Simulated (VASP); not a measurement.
A run of VASP 6.6.1 is set up as follows.

The input INCAR:

```
SYSTEM = MgS
ALGO = Normal ; EDIFF = 1E-6
ENCUT = 600 ; GGA = PE
GGA_COMPAT = .False. ; ISIF = 2
ISMEAR = 0 ; LASPH = .True.
LCHARG = .False. ; LREAL = .False.
LWAVE = .False. ; NBANDS = 11
NELM = 120 ; PREC = Accurate
SIGMA = 0.02
```

File KPOINTS:

```
k-points
0
Gamma
  8 8 8
  0 0 0
```

File POSCAR:

```
MgS
1.0
   -0.0140489100      2.6863597240      2.6863597240
    2.7187242500     -0.0073886860      2.6796995000
    2.7187242500      2.6796995000     -0.0073886860
Mg S
1 1
Direct
    0.0000000000     -0.0679479159      0.0679479159
    0.5000000000      0.5679479159      0.4320520841
```

Potentials or basis: VASP PAW PBE potentials, release 64 (Mg, S).

Launch:

```sh
$ cat potpaw_PBE.64/Mg/POTCAR potpaw_PBE.64/S/POTCAR > POTCAR
$ mpirun -np 1 vasp_std > vasp.out
```

What does it give for the largest force?

1.180 eV/Å.

Estimate the band gap on the k mesh.

2.60 eV (least direct gap 2.86 eV).

Forces on the atoms (eV/Å):
```
Mg   0.000 -0.835  0.835
S    0.000  0.835 -0.835
```

Caveat: the cell differs from its parent crystal (strained and its atoms moved); forces of over 1 eV/Å act on the atoms, so gaps and moduli don't describe the material at rest. A k mesh can miss the band edges.

Timing: the PBE single point behind this (2 atoms in its input) took 2.1 min (wall time) on one MPI rank of AMD EPYC 7571. The host was shared, so the time is rough.
